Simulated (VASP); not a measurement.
Write the native input for VASP 6.6.1 that does the following.

* Task: band structure
* Functional: PBE
* Potentials or basis: VASP PAW PBE potentials, release 64 (Cs_sv)
* Cutoff: 250 eV
* k mesh: 7 × 7 × 7
* Occupations: methfessel-paxton, width 0.1 eV
* Spin: no spin polarisation
* Tolerance level: standard
* Purpose: bands
* Route: KPOINTS_OPT
* Further INCAR settings: ALGO = Normal; EDIFF = 1e-06; NBANDS = 16

The structure of Cs lies in POSCAR:

```
Cs
1.0
   -3.1284650614      3.1284650614      3.1284650614
    3.1284650614     -3.1284650614      3.1284650614
    3.1284650614      3.1284650614     -3.1284650614
Cs
1
Direct
    0.0000000000      0.0000000000      0.0000000000
```

The input as run:

INCAR

```
GGA = PE
ISMEAR = 1
SIGMA = 0.1
LWAVE = F
LCHARG = F
NBANDS = 16
PREC = Accurate
LASPH = T
LREAL = F
ALGO = Normal
EDIFF = 1E-6
NELM = 120
GGA_COMPAT = F
ENCUT = 250
```

KPOINTS

```
Automatic mesh
0
Gamma
  7 7 7
  0 0 0
```

KPOINTS_OPT

```
path GHNGPH,PN
12
line-mode
reciprocal
 0.0000000000  0.0000000000  0.0000000000  G
 0.5000000000 -0.5000000000  0.5000000000  H

 0.5000000000 -0.5000000000  0.5000000000  H
 0.0000000000  0.0000000000  0.5000000000  N

 0.0000000000  0.0000000000  0.5000000000  N
 0.0000000000  0.0000000000  0.0000000000  G

 0.0000000000  0.0000000000  0.0000000000  G
 0.2500000000  0.2500000000  0.2500000000  P

 0.2500000000  0.2500000000  0.2500000000  P
 0.5000000000 -0.5000000000  0.5000000000  H

 0.2500000000  0.2500000000  0.2500000000  P
 0.0000000000  0.0000000000  0.5000000000  N
```

Potentials or basis: VASP PAW PBE potentials, release 64 (Cs_sv).

Run with:

```console
$ cat potpaw_PBE.64/Cs_sv/POTCAR > POTCAR
$ mpirun -np 1 vasp_std > vasp.out
```

Results of the run:

- Band gap along the path: zero within the smearing

Caveat: spin-orbit coupling is left out, which moves the levels of the heavy elements.

Run time: 11 s on 1 thread of Intel(R) Xeon(R) 6975P-C (Granite Rapids), on a shared host, peak memory 0.15 GiB.
